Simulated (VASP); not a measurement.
# Be (Im-3m) in VASP: further runs, part 2 of 3

VASP 6.6.1. The steps go on from the part before.

## (3) Electric field gradients, PBE (7.66 Å³/atom)

This run uses another cell than the first one, of 7.66 Å³/atom.

INCAR

```
SYSTEM = Be
PREC = Accurate
ENCUT = 520
EDIFF = 1E-8
ISMEAR = -1
SIGMA = 0.05
LREAL = .False.
LASPH = .True.
NELM = 80
ALGO = Normal
ISIF = 2
LWAVE = .False.
LCHARG = .False.
GGA = PE
LEFG = .True.
NBANDS = 7
```

KPOINTS

```
regular mesh
0
Gamma
  20 20 20
  0 0 0
```

POSCAR

```
Be
1.0
   -1.2418441842      1.2418441842      1.2418441842
    1.2418441842     -1.2418441842      1.2418441842
    1.2418441842      1.2418441842     -1.2418441842
Be
1
Direct
    0.0000000000      0.0000000000      0.0000000000
```

Potentials or basis: VASP PAW PBE potentials, release 64 (Be).

The run is started by

```sh
> cat potpaw_PBE.64/Be/POTCAR > POTCAR
> mpirun -np 1 vasp_std > vasp.out
```

OUTCAR:

```text
SYSTEM = Be
   PREC = Accurate
   ENCUT = 520
   EDIFF = 1E-8
   ISMEAR = -1
   LREAL = .False.
   LASPH = .True.
   NELM = 80
   ISIF = 2
   GGA = PE

 ion  position               nearest neighbor table
   1  0.000  0.000  0.000-

  LATTYP: Found a body centered cubic cell.
 ALAT       =     2.4836883684

  Lattice vectors:

 A1 = (  -1.2418441842,   1.2418441842,   1.2418441842)
 A2 = (   1.2418441842,  -1.2418441842,   1.2418441842)
 A3 = (   1.2418441842,   1.2418441842,  -1.2418441842)

Analysis of symmetry for initial positions (statically):
=====================================================================
 Subroutine PRICEL returns:
 Original cell was already a primitive cell.

 Routine SETGRP: Setting up the symmetry group for a
 body centered cubic supercell.

 Subroutine GETGRP returns: Found 48 space group operations
 (whereof 48 operations were pure point group operations)
 out of a pool of 48 trial point group operations.

The static configuration has the point symmetry O_h .

Analysis of symmetry for dynamics (positions and initial velocities):
=====================================================================
 Subroutine PRICEL returns:
 Original cell was already a primitive cell.

 Routine SETGRP: Setting up the symmetry group for a
 body centered cubic supercell.

 Subroutine GETGRP returns: Found 48 space group operations
 (whereof 48 operations were pure point group operations)
 out of a pool of 48 trial point group operations.

The dynamic configuration has the point symmetry O_h .

 Subroutine INISYM returns: Found 48 space group operations
 (whereof 48 operations are pure point group operations),
 and found     1 'primitive' translations

----------------------------------------------------------------------------------------

                                     Primitive cell

  volume of cell :       7.6606

  direct lattice vectors                    reciprocal lattice vectors
    -1.241844184  1.241844184  1.241844184     0.000000000  0.402627001  0.402627001
     1.241844184 -1.241844184  1.241844184     0.402627001  0.000000000  0.402627001
     1.241844184  1.241844184 -1.241844184     0.402627001  0.402627001  0.000000000

  length of vectors
     2.150937222  2.150937222  2.150937222     0.569400566  0.569400566  0.569400566

  position of ions in fractional coordinates (direct lattice)
     0.000000000  0.000000000  0.000000000

  ion indices of the primitive-cell ions
   primitive index   ion index
                 1           1

----------------------------------------------------------------------------------------

 KPOINTS: regular mesh

Automatic generation of k-mesh.
 Grid dimensions read from file:
 generate k-points for:   20   20   20

 Generating k-lattice:

[... 64 lines left out ...]
   NSW    =      0    number of steps for IOM
   IBRION =     -1    ionic relax: 0-MD 1-quasi-New 2-CG
   NFREE  =      0    steps in history (QN), initial steepest desc. (CG)
   ISIF   =      2    stress and relaxation
   ISYM   =      2    0-nonsym 1-usesym 2-fastsym
   POTIM  = 0.5000    time-step for ionic-motion
   TEBEG  =    0.0;   TEEND  =   0.0 temperature during run
   PSTRESS=    0.0 pullay stress
   NELECT =       2.0000    total number of electrons
   NUPDOWN=      -1.0000    fix difference up-down
   EMIN   =  10.00;   EMAX   =-10.00  energy-range for DOS
   EFERMI =   0.00;   METHOD = LEGACY
   ISMEAR =    -1;   SIGMA  =   0.05  broadening in eV -4-tet -1-fermi 0-gaus
   EFERMI_NEDOS =   21; number of points for ismear=-14 and -15
   IALGO  =     38    algorithm
   IMIX   =      4    mixing-type and parameters
     AMIX     =   0.40;   BMIX     =  1.00
     AMIX_MAG =   1.60;   BMIX_MAG =  1.00
  volume/ion in A,a.u.               =       7.66        51.70
  Fermi-wavevector in a.u.,A,eV,Ry     =   1.046320  1.977257 14.895452  1.094785
  Thomas-Fermi vector in A             =   2.181153
   LORBIT       =      0    0 simple, 1 ext, 2 COOP (PROOUT), +10 PAW based schemes
   GGA     = PE    functional components
   LHFCALC =     F    Hartree Fock is set to
   AEXX    =    0.0000 exact exchange contribution
   IVDW    =     0    specifies the selected vdW correction
   LEPSILON=     F    determine dielectric tensor
   LRPA    =     F    only Hartree local field effects (RPA)
 non-spin polarized calculation
  energy-cutoff  :      520.00
  volume of cell :        7.66
 maximum number of plane-waves:       236
   NGX =  7   NGY =  7   NGZ =  7

 number of electron       2.0000000 magnetization

 Free energy of the ion-electron system (eV)
  ---------------------------------------------------
  ext. energy  EPLUGINS =         0.00000000
  ---------------------------------------------------
  free energy    TOTEN  =        -3.66672628 eV

  energy without entropy =       -3.66562355  energy(sigma->0) =       -3.66617491

 E-fermi :   8.1534     XC(G=0): -10.7163

 val. band max:        8.1335795098   @ k =  -0.3500  -0.4000   0.0500
 cond. band min:       8.1685033768   @ k =   0.3000   0.2500   0.1500
 fundamental gap:      0.0349238670
 Fermi energy:         8.1534494423

 k-point     1 :       0.0000    0.0000    0.0000
  band No.  band energies     occupation
      1      -4.2397      2.00000
      2      27.9363      0.00000
      3      27.9363      0.00000
      4      27.9363      0.00000
      5      39.3972      0.00000
      6      39.3972      0.00000
      7      39.3972      0.00000
[... 221 lines left out ...]
 k-point    24 :       0.2500    0.1000    0.0000
  band No.  band energies     occupation
      1      -0.7910      2.00000
      2      15.8950      0.00000
      3      20.9111      0.00000
      4      23.7391      0.00000
      5      33.2390      0.00000
      6      34.2219      0.00000
      7      41.1874      0.00000

 [... further k-points ...]

------------------------ aborting loop because EDIFF is reached ----------------------------------------

  FORCE on cell =-STRESS in cart. coord.  units (eV):
  Direction    XX          YY          ZZ          XY          YZ          ZX
  --------------------------------------------------------------------------------------
  -------------------------------------------------------------------------------------
  Total        0.1312725      0.1312725      0.1312725      0.0000000      0.0000000     -0.0000000
  in kB       27.4550960     27.4550960     27.4550960      0.0000000      0.0000000     -0.0000000
  external PRESSURE =      27.4550960 kB  Pullay stress =       0.0000000 kB

 VOLUME and BASIS-vectors are now :
 -----------------------------------------------------------------------------
  energy-cutoff  :      520.00
  volume of cell :        7.66
      direct lattice vectors                 reciprocal lattice vectors
    -1.241844184  1.241844184  1.241844184     0.000000000  0.402627001  0.402627001
     1.241844184 -1.241844184  1.241844184     0.402627001  0.000000000  0.402627001
     1.241844184  1.241844184 -1.241844184     0.402627001  0.402627001  0.000000000

 POSITION                                       TOTAL-FORCE (eV/Angst)
 -----------------------------------------------------------------------------------
      0.00000      0.00000      0.00000        -0.000000      0.000000     -0.000000
 -----------------------------------------------------------------------------------
    total drift:                                0.000000      0.000000      0.000000

  FREE ENERGIE OF THE ION-ELECTRON SYSTEM (eV)
  ---------------------------------------------------
  free  energy   TOTEN  =        -3.6667262798 eV

  energy  without entropy=       -3.6656235493  energy(sigma->0) =       -3.66617491

 Electric field gradients (V/A^2)
---------------------------------------------------------------------
 ion       V_xx      V_yy      V_zz      V_xy      V_xz      V_yz
---------------------------------------------------------------------
   1       0.000    -0.000    -0.000    -0.000    -0.000    -0.000
---------------------------------------------------------------------

 Electric field gradients after diagonalization (V/A^2)
 (convention: |V_zz| > |V_xx| > |V_yy|)
----------------------------------------------------------------------
 ion       V_xx      V_yy      V_zz     asymmetry (V_yy - V_xx)/ V_zz
----------------------------------------------------------------------
   1       0.000     0.000    -0.000       0.000
----------------------------------------------------------------------

           NMR quadrupolar parameters

 Cq : quadrupolar parameter    Cq=e*Q*V_zz/h
 eta: asymmetry parameters     (V_yy - V_xx)/ V_zz
 Q  : nuclear electric quadrupole moment in mb (millibarn)
----------------------------------------------------------------------
 ion       Cq(MHz)       eta       Q (mb)
----------------------------------------------------------------------
   1      -0.000       0.000       1.000
----------------------------------------------------------------------
```

OSZICAR:

```text
N       E                     dE             d eps       ncg     rms          rms(c)
DAV:   1    -0.239253111080E+01   -0.23925E+01   -0.10772E+03  3906   0.229E+02
DAV:   2    -0.369712326924E+01   -0.13046E+01   -0.12376E+01  4956   0.262E+01
DAV:   3    -0.369891731652E+01   -0.17940E-02   -0.17940E-02  4067   0.882E-01
DAV:   4    -0.369891753630E+01   -0.21978E-06   -0.22079E-06  5362   0.107E-02
DAV:   5    -0.369891753662E+01   -0.32700E-09   -0.30826E-10  4158   0.525E-05    0.803E-01
DAV:   6    -0.367568573274E+01    0.23232E-01   -0.27437E-03  3976   0.515E-01    0.495E-01
DAV:   7    -0.366674751811E+01    0.89382E-02   -0.26579E-03  3822   0.533E-01    0.187E-02
DAV:   8    -0.366672619484E+01    0.21323E-04   -0.79164E-06  4053   0.240E-02    0.720E-03
DAV:   9    -0.366672634392E+01   -0.14908E-06   -0.10444E-06  4333   0.723E-03    0.384E-04
DAV:  10    -0.366672636409E+01   -0.20166E-07   -0.11858E-09  4067   0.324E-04    0.164E-04
DAV:  11    -0.366672628150E+01    0.82585E-07   -0.22262E-09  3066   0.448E-04    0.398E-06
DAV:  12    -0.366672627981E+01    0.16905E-08   -0.33784E-11  1988   0.355E-05
   1 F= -.36667263E+01 E0= -.36661749E+01  d E =-.110273E-02
```

It took 7.4 s on 1 thread of Intel Xeon 8259CL, shared host; peak memory 0.11 GiB.

What came out:

```yaml
Free_energy: -3.6667 eV
Pressure: 2.7 GPa
Band_gap_on_the_k_mesh: zero (bands 1 and 2 overlap by 5.38 eV)
Largest_electric_field_gradient_by_atom: zero within the noise of the run
```

## (4) Electric field gradients, PBE

This run uses another cell than the first one, of 7.82 Å³/atom.

INCAR

```
SYSTEM = Be
ALGO = Normal ; EDIFF = 1E-8
ENCUT = 520 ; GGA = PE
ISIF = 2 ; ISMEAR = -1
LASPH = .True. ; LCHARG = .False.
LEFG = .True. ; LREAL = .False.
LWAVE = .False. ; NBANDS = 7
NELM = 60 ; PREC = Accurate
SIGMA = 0.05
```

KPOINTS

```
k-points
0
Gamma
  20 20 20
  0 0 0
```

POSCAR

```
Be
1.0
   -1.2502352778      1.2502352778      1.2502352778
    1.2502352778     -1.2502352778      1.2502352778
    1.2502352778      1.2502352778     -1.2502352778
Be
1
Direct
    0.0000000000      0.0000000000      0.0000000000
```

Potentials or basis: VASP PAW PBE potentials, release 64 (Be).

The run is started by

```sh
> cat potpaw_PBE.64/Be/POTCAR > POTCAR
> mpirun -np 1 vasp_std > vasp.out
```

OUTCAR:

```text
SYSTEM = Be
   EDIFF = 1E-8
   ENCUT = 520
   GGA = PE
   ISIF = 2
   ISMEAR = -1
   LASPH = .True.
   LREAL = .False.
   NELM = 60
   PREC = Accurate

 ion  position               nearest neighbor table
   1  0.000  0.000  0.000-

  LATTYP: Found a body centered cubic cell.
 ALAT       =     2.5004705556

  Lattice vectors:

 A1 = (  -1.2502352778,   1.2502352778,   1.2502352778)
 A2 = (   1.2502352778,  -1.2502352778,   1.2502352778)
 A3 = (   1.2502352778,   1.2502352778,  -1.2502352778)

[... 443 lines left out ...]
    total drift:                                0.000000     -0.000000     -0.000000

  FREE ENERGIE OF THE ION-ELECTRON SYSTEM (eV)
  ---------------------------------------------------
  free  energy   TOTEN  =        -3.6681164135 eV

  energy  without entropy=       -3.6669981407  energy(sigma->0) =       -3.66755728

 Electric field gradients (V/A^2)
---------------------------------------------------------------------
 ion       V_xx      V_yy      V_zz      V_xy      V_xz      V_yz
---------------------------------------------------------------------
   1      -0.000    -0.000    -0.000     0.000     0.000     0.000
---------------------------------------------------------------------

 Electric field gradients after diagonalization (V/A^2)
 (convention: |V_zz| > |V_xx| > |V_yy|)
----------------------------------------------------------------------
 ion       V_xx      V_yy      V_zz     asymmetry (V_yy - V_xx)/ V_zz
----------------------------------------------------------------------
   1      -0.000    -0.000     0.000       0.000
----------------------------------------------------------------------

           NMR quadrupolar parameters

 Cq : quadrupolar parameter    Cq=e*Q*V_zz/h
 eta: asymmetry parameters     (V_yy - V_xx)/ V_zz
 Q  : nuclear electric quadrupole moment in mb (millibarn)
----------------------------------------------------------------------
 ion       Cq(MHz)       eta       Q (mb)
----------------------------------------------------------------------
   1       0.000       0.000       1.000
----------------------------------------------------------------------
```

stdout:

```text
POSCAR found type information on POSCAR Be
 POSCAR found :  1 types and       1 ions
 scaLAPACK will be used
 LDA part: xc-table for (Slater+PW92), standard interpolation
 POSCAR, INCAR and KPOINTS ok, starting setup
 FFT: planning ... GRIDC
 FFT: planning ... GRID_SOFT
 FFT: planning ... GRID
 WAVECAR not read
 entering main loop
ion   1
```

Wall time 8.6 s (1 thread of Intel Xeon 8259CL, shared host); peak memory 0.12 GiB.

What came out:

```yaml
Free_energy: -3.6681 eV
Pressure: 0.1 GPa
Band_gap_on_the_k_mesh: zero (bands 1 and 2 overlap by 5.29 eV)
Largest_electric_field_gradient_by_atom: zero within the noise of the run
```

## (5) Electric field gradients, PBE (7.97 Å³/atom)

This run uses another cell than the first one, of 7.97 Å³/atom.

INCAR

```
ALGO = Normal
EDIFF = 1E-8
ENCUT = 520
GGA = PE
ISIF = 2
ISMEAR = -1
LASPH = T
LCHARG = F
LEFG = T
LREAL = F
LWAVE = F
NBANDS = 7
NELM = 80
PREC = Accurate
SIGMA = 0.05
```

KPOINTS

```
k-points
0
Gamma
  20 20 20
```

POSCAR

```
Be
1.0
   -1.2585152229      1.2585152229      1.2585152229
    1.2585152229     -1.2585152229      1.2585152229
    1.2585152229      1.2585152229     -1.2585152229
Be
1
Direct
    0.0000000000      0.0000000000      0.0000000000
```

Potentials or basis: VASP PAW PBE potentials, release 64 (Be).

The run is started by

```sh
> cat potpaw_PBE.64/Be/POTCAR > POTCAR
> mpirun -np 1 vasp_std > vasp.out
```

OUTCAR:

```text
EDIFF = 1E-8
   ENCUT = 520
   GGA = PE
   ISIF = 2
   ISMEAR = -1
   LASPH = T
   LREAL = F
   NELM = 80
   PREC = Accurate

 ion  position               nearest neighbor table
   1  0.000  0.000  0.000-

  LATTYP: Found a body centered cubic cell.
 ALAT       =     2.5170304458

  Lattice vectors:

 A1 = (  -1.2585152229,   1.2585152229,   1.2585152229)
[... 445 lines left out ...]
 -----------------------------------------------------------------------------------
    total drift:                                0.000000      0.000000      0.000000

  FREE ENERGIE OF THE ION-ELECTRON SYSTEM (eV)
  ---------------------------------------------------
  free  energy   TOTEN  =        -3.6670704049 eV

  energy  without entropy=       -3.6659321952  energy(sigma->0) =       -3.66650130

 Electric field gradients (V/A^2)
---------------------------------------------------------------------
 ion       V_xx      V_yy      V_zz      V_xy      V_xz      V_yz
---------------------------------------------------------------------
   1      -0.000    -0.000    -0.000     0.000     0.000     0.000
---------------------------------------------------------------------

 Electric field gradients after diagonalization (V/A^2)
 (convention: |V_zz| > |V_xx| > |V_yy|)
----------------------------------------------------------------------
 ion       V_xx      V_yy      V_zz     asymmetry (V_yy - V_xx)/ V_zz
----------------------------------------------------------------------
   1      -0.000    -0.000     0.000       0.000
----------------------------------------------------------------------

           NMR quadrupolar parameters

 Cq : quadrupolar parameter    Cq=e*Q*V_zz/h
 eta: asymmetry parameters     (V_yy - V_xx)/ V_zz
 Q  : nuclear electric quadrupole moment in mb (millibarn)
----------------------------------------------------------------------
 ion       Cq(MHz)       eta       Q (mb)
----------------------------------------------------------------------
   1       0.000       0.000       1.000
----------------------------------------------------------------------
```

OSZICAR:

```text
N       E                     dE             d eps       ncg     rms          rms(c)
DAV:   1    -0.230752297335E+01   -0.23075E+01   -0.11348E+03  3878   0.233E+02
DAV:   2    -0.369350001203E+01   -0.13860E+01   -0.13547E+01  4942   0.265E+01
DAV:   3    -0.369581598223E+01   -0.23160E-02   -0.23158E-02  4088   0.955E-01
DAV:   4    -0.369581643226E+01   -0.45002E-06   -0.44989E-06  5418   0.133E-02
DAV:   5    -0.369581643274E+01   -0.48915E-09   -0.70384E-10  4060   0.716E-05    0.772E-01
DAV:   6    -0.367527760764E+01    0.20539E-01   -0.22147E-03  3962   0.453E-01    0.475E-01
DAV:   7    -0.366709336182E+01    0.81842E-02   -0.22074E-03  3899   0.475E-01    0.180E-02
DAV:   8    -0.366707025865E+01    0.23103E-04   -0.82017E-06  4060   0.248E-02    0.642E-03
DAV:   9    -0.366707053360E+01   -0.27494E-06   -0.92672E-07  4389   0.682E-03    0.270E-04
DAV:  10    -0.366707049631E+01    0.37286E-07   -0.10991E-09  3962   0.359E-04    0.161E-04
DAV:  11    -0.366707040583E+01    0.90477E-07   -0.24586E-09  3262   0.458E-04    0.429E-06
DAV:  12    -0.366707040492E+01    0.90863E-09   -0.30538E-11  1988   0.315E-05
   1 F= -.36670704E+01 E0= -.36665013E+01  d E =-.113821E-02
```

Wall time 8.3 s (1 thread of Intel Xeon 8259CL, shared host); peak memory 0.12 GiB.

What came out:

```yaml
Free_energy: -3.6671 eV
Pressure: -2.3 GPa
Band_gap_on_the_k_mesh: zero (bands 1 and 2 overlap by 5.20 eV)
Largest_electric_field_gradient_by_atom: zero within the noise of the run
```

Levels at points of the mesh, in eV from the Fermi level:
| k point | band 1 | band 2 | band 3 | band 4 | band 5 | band 6 |
| --- | --- | --- | --- | --- | --- | --- |
| (0.00, 0.00, 0.00) | -12.16 | 19.14 | 19.14 | 19.14 | 30.45 | 30.45 |
| (0.50, 0.00, 0.00) | -5.16 | 0.34 | 12.11 | 15.29 | 20.22 | 25.94 |
| (0.50, 0.50, 0.50) | 3.92 | 3.92 | 3.92 | 9.74 | 9.74 | 18.04 |

[end of part 2 of 3]
